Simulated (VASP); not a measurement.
KAgF2: G0W0 quasiparticle levels with PBE

The system is KAgF2.

```
CELL_PARAMETERS angstrom
1.82561 1.05402 5.73175
-1.82561 1.05402 5.73175
0.00000 -2.10803 5.73175
ATOMIC_POSITIONS crystal
K 0.00000 0.00000 0.00000
Ag 0.50000 0.50000 0.50000
F 0.24382 0.24382 0.24382
F 0.75618 0.75618 0.75618
```

- Program: VASP 6.6.1
- Task: G0W0 quasiparticle levels
- Functional: PBE
- Potentials or basis: VASP PAW PBE potentials, release 64 (K_sv_GW, Ag_GW, F_GW)
- Cutoff: 500 eV
- k mesh: 4 × 4 × 4
- Occupations: gaussian, width 0.01 eV
- Spin: no spin polarisation
- Dipole correction: no
- GW scheme: G0W0
- GW iterations: 1
- Cutoff of the response function: 150
- Frequency points: 96
- Empty bands: 88
- Further INCAR settings: ALGO = EVGW0; EDIFF = 1e-08; NBANDS = 105

* Quasiparticle gap: 4.63 eV
* Least direct quasiparticle gap: 4.73 eV
* Band gap of the starting levels on the mesh: 1.76 eV
* Least direct gap of the starting levels on the mesh: 1.84 eV

Wall time 40 min on 1 thread of Intel Xeon 8259CL, with other jobs on the host, peak memory 1.1 GiB.

Caveat: the k points lie up to 0.51 Å⁻¹ apart; bands, screening cutoff and mesh are small and nothing is extrapolated, so the quasiparticle values aren't converged.
